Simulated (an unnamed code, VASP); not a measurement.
Two plane-wave programs on Bi

The input INCAR:

```
SYSTEM = Bi
  ALGO = Fast
  EDIFF = 1E-6
  ENCUT = 520
  GGA = PE
  ISIF = 2
  ISMEAR = 0
  LASPH = .True.
  LCHARG = .False.
  LREAL = .False.
  LWAVE = .False.
  NBANDS = 22
  NELM = 100
  PREC = Accurate
  SIGMA = 0.15
```

File KPOINTS:

```
k-points
0
Gamma
  12 12 12
  0 0 0
```

POSCAR

```
Bi
1.0
    2.1025247025      1.3123169762      3.9540000000
   -2.1025247025      1.3123169762      3.9540000000
    0.0000000000     -2.6246339523      3.9540000000
Bi
2
Direct
    0.2338900000      0.2338900000      0.2338900000
    0.7661100000      0.7661100000      0.7661100000
```

Input for the unnamed code:

```yaml
crystal:
  lattice:
    - [2.1025247025, 1.3123169762, 3.954]
    - [-2.1025247025, 1.3123169762, 3.954]
    - [0.0, -2.6246339523, 3.954]
  atoms:
    - { symbol: Bi, position: [0.23389, 0.23389, 0.23389] }
    - { symbol: Bi, position: [0.76611, 0.76611, 0.76611] }
basis:
  ecutwfc: 420
kpoints:
  mp_grid: { grid: [12, 12, 12] }
hamiltonian:
  xc: pbe
scf:
  occupations: { method: gaussian, width: 0.15 }
output:
  forces: true
  stress: true
  eigenvalues: true
```

Change from the starting cell: strain -0.0750 x Voigt [1, 0, 0, 0, 0, 0], atoms carried along.

Alike in both runs: task single point; functional PBE; k mesh 12 × 12 × 12; occupations gaussian, width 0.15 eV; no spin polarisation.

|  | VASP | unnamed code |
| --- | --- | --- |
| version | VASP 6.6.1 | unnamed code |
| potentials or method | VASP PAW PBE potentials, release 64 (Bi_d) | scalar-relativistic, plane waves, PAW |
| plane-wave cutoff (eV) | 520 | 420 |
| valence electrons in the cell | 30 | 30 |

|  | VASP | unnamed code | unnamed code less VASP |
| --- | --- | --- | --- |
| gap on the k mesh at the Fermi level (eV) | none | none | - |
| pressure (GPa) | 6.9 | 6.9 | +0.06 |
| traceless stress, the component that is largest in VASP (GPa) | 3.29 | 3.29 | +0.004 |
| rms of the force components (eV/Å) | 0.389 | 0.384 | -0.0051 |

Atom by atom the forces differ by 0.005 eV/Å (rms over components). A gap of «none» marks a metal or a gap that the smearing closes.

Neither program's run includes spin-orbit coupling.

Time and hardware:

- unnamed code: 32 s of wall time on 1 thread of an Arm Neoverse V1, started by `dft run input.yaml --threads 1 --pin off --max-ram 2560MiB --backend cpu --events-out ev --progress --plain --runs-dir out`.

Each run was timed once on a shared host, so it is rough. A run may also have computed things that aren't shown. The unnamed code was a development build.
